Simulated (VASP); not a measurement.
# SiO2 (P3_221) in VASP: notebook

Runs on SiO2. Level: PBE. Tasks: single point, relaxation of cell and atoms.

Everything below comes from runs of VASP 6.6.1. Logs are shortened: lines on timing, memory, paths and dates and some standing lists are left out, and cuts for length are marked.

### 1 The cell of the first run

The structure is trigonal, space group P3_221 (No. 154). The conventional cell has a = 4.315 Å, b = 4.315 Å, c = 5.112 Å, α = 90.00°, β = 90.00°, γ = 120.00°. Within 2.1 Å of Si (site symmetry 2) lie 4 O at 1.60 to 1.62 Å. O (site symmetry 1) has 2 Si at 1.60 to 1.62 Å within 2.1 Å.

### 2 Single point, PBE

Contents of INCAR:

```
PREC     = Accurate       # precision mode
ENCUT    = 600            # plane-wave cutoff, eV
EDIFF    = 1E-6           # SCF threshold, eV
ISMEAR   = 0              # smearing method
SIGMA    = 0.01           # smearing width, eV
LREAL    = False          # projectors in reciprocal space
LASPH    = True           # aspherical terms in the spheres
NELM     = 120            # most SCF steps
ALGO     = Normal         # electronic algorithm
ISIF     = 2              # what is computed and relaxed
LWAVE    = False          # write WAVECAR
LCHARG   = False          # write CHGCAR
GGA      = PE             # functional
NBANDS   = 34             # bands
GGA_COMPAT= False
```

Contents of KPOINTS:

```
Automatic mesh
0
Gamma
  6 6 4
```

Contents of POSCAR:

```
SiO2
1.0
    4.3148357771      0.0000000000      0.0000000000
   -2.1574178885      3.7367573961      0.0000000000
    0.0000000000      0.0000000000      5.1123431796
Si O
3 6
Direct
    0.4280617202      0.0000000000      0.6666666667
    0.0000000000      0.4280617202      0.3333333333
    0.5719382798      0.5719382798      0.0000000000
    0.3688985439      0.3241389421      0.7498042486
    0.6758610579      0.0447596018      0.4164709152
    0.9552403982      0.6311014561      0.0831375819
    0.3241389421      0.3688985439      0.2501957514
    0.0447596018      0.6758610579      0.5835290848
    0.6311014561      0.9552403982      0.9168624181
```

Potentials or basis: VASP PAW PBE potentials, release 64 (Si, O).

On the command line:

```bash
$ cat potpaw_PBE.64/Si/POTCAR potpaw_PBE.64/O/POTCAR > POTCAR
$ mpirun -np 1 vasp_std > vasp.out
```

OUTCAR:

```text
PREC = Accurate
   ENCUT = 600
   EDIFF = 1E-6
   ISMEAR = 0
   LREAL = False
   LASPH = True
   NELM = 120
   ISIF = 2
   GGA = PE

 ion  position               nearest neighbor table
   1  0.428  0.000  0.667-   4 1.60   8 1.60   9 1.62   5 1.62   3 2.80   3 2.80   2 2.80   2 2.80

   2  0.000  0.428  0.333-   7 1.60   5 1.60   6 1.62   8 1.62   3 2.80   3 2.80   1 2.80   1 2.80

   3  0.572  0.572  0.000-   9 1.60   6 1.60   4 1.62   7 1.62   1 2.80   1 2.80   2 2.80   2 2.80

   4  0.369  0.324  0.750-   1 1.60   3 1.62
   5  0.676  0.045  0.416-   2 1.60   1 1.62
   6  0.955  0.631  0.083-   3 1.60   2 1.62
   7  0.324  0.369  0.250-   2 1.60   3 1.62
   8  0.045  0.676  0.584-   1 1.60   2 1.62
   9  0.631  0.955  0.917-   3 1.60   1 1.62

  LATTYP: Found a hexagonal cell.
 ALAT       =     4.3148357771
 C/A-ratio  =     1.1848291438

  Lattice vectors:

 A1 = (   4.3148357771,   0.0000000000,   0.0000000000)
 A2 = (  -2.1574178885,   3.7367573961,   0.0000000000)
 A3 = (   0.0000000000,   0.0000000000,   5.1123431796)

Analysis of symmetry for initial positions (statically):
=====================================================================
 Subroutine PRICEL returns:
 Original cell was already a primitive cell.

 Routine SETGRP: Setting up the symmetry group for a
 hexagonal supercell.

 Subroutine GETGRP returns: Found  6 space group operations
 (whereof  2 operations were pure point group operations)
 out of a pool of 24 trial point group operations.

The static configuration has the point symmetry C_2 .
 The point group associated with its full space group is D_3 .

Analysis of symmetry for dynamics (positions and initial velocities):
=====================================================================
 Subroutine PRICEL returns:
 Original cell was already a primitive cell.

 Routine SETGRP: Setting up the symmetry group for a
 hexagonal supercell.

 Subroutine GETGRP returns: Found  6 space group operations
 (whereof  2 operations were pure point group operations)
 out of a pool of 24 trial point group operations.

The dynamic configuration has the point symmetry C_2 .
 The point group associated with its full space group is D_3 .

 Subroutine INISYM returns: Found  6 space group operations
 (whereof  2 operations are pure point group operations),
 and found     1 'primitive' translations

----------------------------------------------------------------------------------------

                                     Primitive cell

  volume of cell :      82.4288

  direct lattice vectors                    reciprocal lattice vectors
     4.314835777  0.000000000  0.000000000     0.231758531  0.133805850  0.000000000
    -2.157417888  3.736757396  0.000000000     0.000000000  0.267611700  0.000000000
     0.000000000  0.000000000  5.112343180     0.000000000  0.000000000  0.195605022

  length of vectors
     4.314835777  4.314835777  5.112343180     0.267611700  0.267611700  0.195605022

  position of ions in fractional coordinates (direct lattice)
     0.428061720  0.000000000  0.666666667
     0.000000000  0.428061720  0.333333333
     0.571938280  0.571938280  0.000000000
     0.368898544  0.324138942  0.749804249
     0.675861058  0.044759602  0.416470915
     0.955240398  0.631101456  0.083137582
     0.324138942  0.368898544  0.250195751
     0.044759602  0.675861058  0.583529085
     0.631101456  0.955240398  0.916862418

  ion indices of the primitive-cell ions
   primitive index   ion index
                 1           1
                 2           2
                 3           3
                 4           4
                 5           5
                 6           6
                 7           7
                 8           8
                 9           9

----------------------------------------------------------------------------------------

 KPOINTS: Automatic mesh

Automatic generation of k-mesh.
 Grid dimensions read from file:
 generate k-points for:    6    6    4

 Generating k-lattice:

  Cartesian coordinates                     Fractional coordinates (reciprocal lattice)
     0.038626422  0.022300975  0.000000000     0.166666667  0.000000000  0.000000000
     0.000000000  0.044601950  0.000000000     0.000000000  0.166666667  0.000000000
     0.000000000  0.000000000  0.048901255     0.000000000  0.000000000  0.250000000

  Length of vectors
     0.044601950  0.044601950  0.048901255

  Shift w.r.t. Gamma in fractional coordinates (k-lattice)
     0.000000000  0.000000000  0.000000000

 Subroutine IBZKPT returns following result:
 ===========================================

 Found     24 irreducible k-points:

 Following reciprocal coordinates:
            Coordinates               Weight
  0.000000  0.000000  0.000000      1.000000
  0.166667 -0.000000  0.000000      6.000000
  0.333333 -0.000000  0.000000      6.000000
  0.500000  0.000000  0.000000      3.000000
  0.166667  0.166667  0.000000      6.000000
  0.333333  0.166667  0.000000     12.000000
[... 16 lines left out ...]
  0.333333  0.166667  0.500000     12.000000
  0.333333  0.333333  0.500000      2.000000
   k-points           NKPTS =     24   k-points in BZ     NKDIM =     24   number of bands    NBANDS=     34
   number of dos      NEDOS =    301   number of ions     NIONS =      9
   total plane-waves  NPLWV =  54432
   dimension x,y,z NGX =    36 NGY =   36 NGZ =   42
   dimension x,y,z NGXF=    72 NGYF=   72 NGZF=   84
   ions per type =               3   6
   NGX,Y,Z   is equivalent  to a cutoff of  13.87, 13.87, 13.66 a.u.
   NGXF,Y,Z  is equivalent  to a cutoff of  27.74, 27.74, 27.32 a.u.
 SYSTEM =  unknown system
   PREC   = accura    normal or accurate (medium, high low for compatibility)
   ISTART =      0    job   : 0-new  1-cont  2-samecut
   ICHARG =      2    charge: 1-file 2-atom 10-const
   ISPIN  =      1    spin polarized calculation?
   LNONCOLLINEAR =      F non collinear calculations
   LSORBIT =      F    spin-orbit coupling
   LASPH  =      T    aspherical Exc in radial PAW
   ENCUT  =  600.0 eV  44.10 Ry    6.64 a.u.   8.62  8.62 10.21*2*pi/ulx,y,z
   NELM   =    120;   NELMIN=  2; NELMDL= -5     # of ELM steps
   EDIFF  = 0.1E-05   stopping-criterion for ELM
   LREAL  =      F    real-space projection
[... 7 lines left out ...]
   TEBEG  =    0.0;   TEEND  =   0.0 temperature during run
   PSTRESS=    0.0 pullay stress
   NELECT =      48.0000    total number of electrons
   NUPDOWN=      -1.0000    fix difference up-down
   EMIN   =  10.00;   EMAX   =-10.00  energy-range for DOS
   EFERMI =   0.00;   METHOD = LEGACY
   ISMEAR =     0;   SIGMA  =   0.01  broadening in eV -4-tet -1-fermi 0-gaus
   EFERMI_NEDOS =   21; number of points for ismear=-14 and -15
   IALGO  =     38    algorithm
   IMIX   =      4    mixing-type and parameters
     AMIX     =   0.40;   BMIX     =  1.00
     AMIX_MAG =   1.60;   BMIX_MAG =  1.00
  volume/ion in A,a.u.               =       9.16        61.81
  Fermi-wavevector in a.u.,A,eV,Ry     =   1.367085  2.583416 25.428219  1.868921
  Thomas-Fermi vector in A             =   2.493169
   LORBIT       =      0    0 simple, 1 ext, 2 COOP (PROOUT), +10 PAW based schemes
   GGA     = PE    functional components
   LHFCALC =     F    Hartree Fock is set to
   AEXX    =    0.0000 exact exchange contribution
   IVDW    =     0    specifies the selected vdW correction
   LEPSILON=     F    determine dielectric tensor
   LRPA    =     F    only Hartree local field effects (RPA)
 non-spin polarized calculation
 Gauss-broadening in eV      SIGMA  =   0.01
  energy-cutoff  :      600.00
  volume of cell :       82.43
 maximum number of plane-waves:      2804
 NGX is ok and might be reduce to    36
   NGX = 17   NGY = 17   NGZ = 21

 number of electron      47.9999988 magnetization

 Free energy of the ion-electron system (eV)
  ---------------------------------------------------
  ext. energy  EPLUGINS =         0.00000000
  ---------------------------------------------------
  free energy    TOTEN  =       -68.57471157 eV

  energy without entropy =      -68.57471157  energy(sigma->0) =      -68.57471157

 E-fermi :   4.6191     XC(G=0): -11.1555

 val. band max:        4.4726697340   @ k =   0.5000   0.0000   0.0000
 cond. band min:      11.2048806657   @ k =   0.0000   0.0000   0.0000
 fundamental gap:      6.7322109317
 Fermi energy:         4.6190805791

 k-point     1 :       0.0000    0.0000    0.0000
  band No.  band energies     occupation
      1     -15.9632      2.00000
      2     -13.8409      2.00000
      3     -13.8409      2.00000
      4     -13.0953      2.00000
      5     -13.0953      2.00000
      6     -12.4628      2.00000
[... 26 lines left out ...]
     33      16.8424      0.00000
     34      17.1133      0.00000

 k-point     2 :       0.1667   -0.0000    0.0000
  band No.  band energies     occupation
      1     -15.8201      2.00000
      2     -13.8718      2.00000
      3     -13.8027      2.00000
      4     -13.1886      2.00000
      5     -13.1454      2.00000
      6     -12.5671      2.00000
[... 26 lines left out ...]
     33      17.2378      0.00000
     34      17.6076      0.00000

 k-point     3 :       0.3333   -0.0000    0.0000
  band No.  band energies     occupation
      1     -15.4260      2.00000
      2     -14.1296      2.00000
      3     -13.7210      2.00000
      4     -13.3253      2.00000
      5     -13.1891      2.00000
      6     -12.7933      2.00000
[... 26 lines left out ...]
     33      17.2319      0.00000
     34      17.5812      0.00000
[... 704 lines left out ...]
 k-point    23 :       0.3333    0.1667    0.5000
  band No.  band energies     occupation
      1     -14.7839      2.00000
      2     -14.4325      2.00000
      3     -13.8311      2.00000
      4     -13.4367      2.00000
      5     -13.2764      2.00000
      6     -13.1000      2.00000
[... 26 lines left out ...]
     33      16.7514      0.00000
     34      17.0869      0.00000

 k-point    24 :       0.3333    0.3333    0.5000
  band No.  band energies     occupation
      1     -14.6501      2.00000
      2     -14.1283      2.00000
      3     -14.1283      2.00000
      4     -13.3427      2.00000
      5     -13.3427      2.00000
      6     -13.3385      2.00000
[... 26 lines left out ...]
     33      16.6859      0.00000
     34      16.8503      0.00000

------------------------ aborting loop because EDIFF is reached ----------------------------------------

  FORCE on cell =-STRESS in cart. coord.  units (eV):
  Direction    XX          YY          ZZ          XY          YZ          ZX
  --------------------------------------------------------------------------------------
  -------------------------------------------------------------------------------------
  Total       15.4783342     15.4783342     15.5061836      0.0000000      0.0000000      0.0000000
  in kB      300.8538890    300.8538890    301.3952007      0.0000000      0.0000000      0.0000000
  external PRESSURE =     301.0343262 kB  Pullay stress =       0.0000000 kB

 VOLUME and BASIS-vectors are now :
 -----------------------------------------------------------------------------
  energy-cutoff  :      600.00
  volume of cell :       82.43
      direct lattice vectors                 reciprocal lattice vectors
     4.314835777  0.000000000  0.000000000     0.231758531  0.133805850  0.000000000
    -2.157417888  3.736757396  0.000000000     0.000000000  0.267611700  0.000000000
     0.000000000  0.000000000  5.112343180     0.000000000  0.000000000  0.195605022

 POSITION                                       TOTAL-FORCE (eV/Angst)
 -----------------------------------------------------------------------------------
      1.84702      0.00000      3.40823        -0.022912      0.000000     -0.000000
     -0.92351      1.59956      1.70411         0.011456     -0.019842     -0.000000
      1.23391      2.13719      0.00000         0.011456      0.019842     -0.000000
      0.89243      1.21123      3.83326        -0.022493      0.014521     -0.011122
      2.81966      0.16726      2.12914        -0.001329     -0.026740     -0.011122
      2.76016      2.35827      0.42503         0.023822      0.012219     -0.011122
      0.60274      1.37848      1.27909         0.023822     -0.012219      0.011122
     -1.26498      2.52553      2.98320        -0.022493     -0.014521      0.011122
      0.66225      3.56950      4.68732        -0.001329      0.026740      0.011122
 -----------------------------------------------------------------------------------
    total drift:                               -0.000000     -0.000000      0.000000

  FREE ENERGIE OF THE ION-ELECTRON SYSTEM (eV)
  ---------------------------------------------------
  free  energy   TOTEN  =       -68.5747115675 eV

  energy  without entropy=      -68.5747115675  energy(sigma->0) =      -68.57471157
```

It took 71 s on 1 thread of Oxide Virtual Turin-like, shared host; peak memory 0.21 GiB.

What came out:

* Free energy: -68.5747 eV
* Pressure: 30.1 GPa
* Largest force: 0.029 eV/Å
* Band gap on the k mesh: 6.73 eV (least direct gap 6.89 eV)

Forces in eV/Å, atoms in the order of the input:
```
Si  -0.023  0.000  0.000
Si   0.011 -0.020  0.000
Si   0.011  0.020  0.000
O   -0.022  0.015 -0.011
O   -0.001 -0.027 -0.011
O    0.024  0.012 -0.011
O    0.024 -0.012  0.011
O   -0.022 -0.015  0.011
O   -0.001  0.027  0.011
```

Caveat: the cell stands under pressure. A k mesh can miss the band edges.

### 3 Relaxation of cell and atoms, PBE, target pressure 30 GPa, at which the enthalpy is minimised

This run uses another cell than the first one, of 12.58 Å³/atom.

Contents of INCAR:

```
SYSTEM = SiO2
PREC     = Accurate       ! precision mode
ENCUT    = 600            ! plane-wave cutoff, eV
EDIFF    = 1E-7           ! SCF threshold, eV
ISMEAR   = 0              ! smearing method
SIGMA    = 0.01           ! smearing width, eV
LREAL    = .FALSE.        ! projectors in reciprocal space
LASPH    = .TRUE.         ! aspherical terms in the spheres
NELM     = 120            ! most SCF steps
ALGO     = Normal         ! electronic algorithm
ISIF     = 3              ! what is computed and relaxed
LWAVE    = .FALSE.        ! write WAVECAR
LCHARG   = .FALSE.        ! write CHGCAR
GGA      = PE             ! functional
IBRION   = 2              ! ionic algorithm
NSW      = 80             ! ionic steps
EDIFFG   = -0.02          ! ionic threshold
PSTRESS  = 300.0        
GGA_COMPAT= .FALSE.      
NELMIN   = 4
```

Contents of KPOINTS:

```
regular mesh
0
G
  6 6 4
  0 0 0
```

Contents of POSCAR:

```
SiO2
1.0
    4.9163600000      0.0000000000      0.0000000000
   -2.4581800000      4.2576900000      0.0000000000
    0.0000000000      0.0000000000      5.4084000000
Si O
3 6
Direct
    0.4697300000      0.0000000000      0.6666666667
    0.0000000000      0.4697300000      0.3333333333
    0.5302700000      0.5302700000      0.0000000000
    0.4135400000      0.2675800000      0.7855800000
    0.7324200000      0.1459600000      0.4522500000
    0.8540400000      0.5864600000      0.1189100000
    0.2675800000      0.4135400000      0.2144200000
    0.1459600000      0.7324200000      0.5477500000
    0.5864600000      0.8540400000      0.8810900000
```

Potentials or basis: VASP PAW PBE potentials, release 64 (Si, O).

On the command line:

```bash
$ cat potpaw_PBE.64/Si/POTCAR potpaw_PBE.64/O/POTCAR > POTCAR
$ mpirun -np 1 vasp_std > vasp.out
```

Run time: 26 min. Hardware: 1 thread of Oxide Virtual Turin-like, shared host; peak memory 0.28 GiB.

The run converged. Its results:

| Quantity | Value |
| --- | --- |
| Free energy | -68.6580 eV |
| Relaxed volume | 9.15 Å³/atom |
| Relaxed cell | a = 4.315 Å, b = 4.315 Å, c = 5.108 Å, α = 90.00°, β = 90.00°, γ = 120.00° |
| Space group after relaxing (to 0.1 Å) | P3_221 (No. 154) |
| Energy change on relaxing (the run minimises the enthalpy) | +266.7 meV/atom |
| Ionic steps | 31 |
| Pressure after relaxing | 29.9 GPa |
| Largest force after relaxing | 0.013 eV/Å |
| Band gap on the k mesh | 6.72 eV (least direct gap 6.87 eV) |

Forces on the atoms (eV/Å):
```
Si  -0.002  0.000  0.000
Si   0.001 -0.002  0.000
Si   0.001  0.002  0.000
O    0.009  0.002  0.009
O   -0.006  0.007  0.009
O   -0.003 -0.009  0.009
O   -0.003  0.009 -0.009
O    0.009 -0.002 -0.009
O   -0.006 -0.007 -0.009
```

Step by step:
| step | energy change (eV) | largest force (eV/Å) | pressure (GPa) | volume (Å³) |
| --- | --- | --- | --- | --- |
| 1 | 0.0000 | 0.3512 | 6.80 | 113.21 |
| 2 | 7.3927 | 4.8233 | 101.15 | 85.92 |
| 3 | 1.0463 | 1.5092 | 29.26 | 103.24 |
| 4 | 1.1405 | 1.5811 | 30.71 | 102.72 |
| 5 | 1.1316 | 1.2900 | 29.99 | 99.67 |
| 6 | 1.9755 | 1.4804 | 25.38 | 90.88 |
| 7 | 2.4557 | 1.4788 | 31.31 | 86.62 |
| 8 | 3.3259 | 2.4926 | 40.26 | 81.36 |
| 9 | 3.3476 | 1.7567 | 39.44 | 80.28 |
| 10 | 3.6089 | 1.2631 | 38.53 | 78.23 |
| 11 | 3.3710 | 1.0586 | 35.19 | 78.90 |
| 12 | 2.8308 | 0.8707 | 25.95 | 80.93 |
| 13 | 2.7852 | 0.5602 | 28.82 | 80.69 |
| 14 | 2.8020 | 0.3667 | 32.39 | 80.40 |
| 15 | 2.7088 | 0.1201 | 31.81 | 80.81 |
| 16 | 2.6906 | 0.1878 | 31.68 | 80.91 |
| 17 | 2.5902 | 0.1408 | 30.12 | 81.41 |
| 18 | 2.5369 | 0.1322 | 29.26 | 81.69 |
| 19 | 2.5225 | 0.0894 | 29.72 | 81.75 |
| 20 | 2.5009 | 0.1472 | 30.54 | 81.85 |
| 21 | 2.4580 | 0.1237 | 29.94 | 82.07 |
| 22 | 2.4514 | 0.1396 | 29.84 | 82.10 |
| 23 | 2.4298 | 0.0823 | 29.64 | 82.21 |
| 24 | 2.4051 | 0.0564 | 29.39 | 82.34 |
| 25 | 2.4231 | 0.0416 | 30.07 | 82.24 |
| 26 | 2.4277 | 0.0378 | 30.24 | 82.21 |
| 27 | 2.4210 | 0.0222 | 30.16 | 82.25 |
| 28 | 2.4118 | 0.0419 | 30.05 | 82.30 |
| 29 | 2.4066 | 0.0240 | 30.00 | 82.32 |
| 30 | 2.3935 | 0.0358 | 29.85 | 82.39 |
| 31 | 2.4004 | 0.0128 | 29.93 | 82.36 |

Final structure:
```
CELL_PARAMETERS angstrom
4.31476 0.00000 0.00000
-2.15738 3.73666 0.00000
0.00000 0.00000 5.10808
ATOMIC_POSITIONS crystal
Si 0.42726 0.00000 0.66667
Si 0.00000 0.42726 0.33333
Si 0.57274 0.57274 0.00000
O 0.36857 0.32464 0.74968
O 0.67536 0.04393 0.41635
O 0.95607 0.63143 0.08301
O 0.32464 0.36857 0.25032
O 0.04393 0.67536 0.58365
O 0.63143 0.95607 0.91699
```

Levels at points of the mesh, in eV from the valence-band top:
```csv
k point,band 21,band 22,band 23,band 24,band 25,band 26,band 27,band 28
"(0.00, 0.00, 0.00)",-0.86,-0.67,-0.15,-0.15,6.72,8.47,8.47,11.52
"(0.50, 0.00, 0.00)",-0.95,-0.38,-0.30,0.00,8.95,9.06,9.34,10.11
"(0.00, 0.00, 0.50)",-0.86,-0.86,-0.84,-0.58,8.94,8.94,9.54,9.54
"(0.50, 0.00, 0.50)",-1.20,-1.04,-0.67,-0.14,9.74,10.12,10.29,10.32
```

Caveat: the cell is relaxed towards a set pressure, so the run minimises the enthalpy, not the energy; the volume moved by over 15 % at a fixed basis, so the end points are rough. As with any semilocal functional, this PBE gap is likely too small.
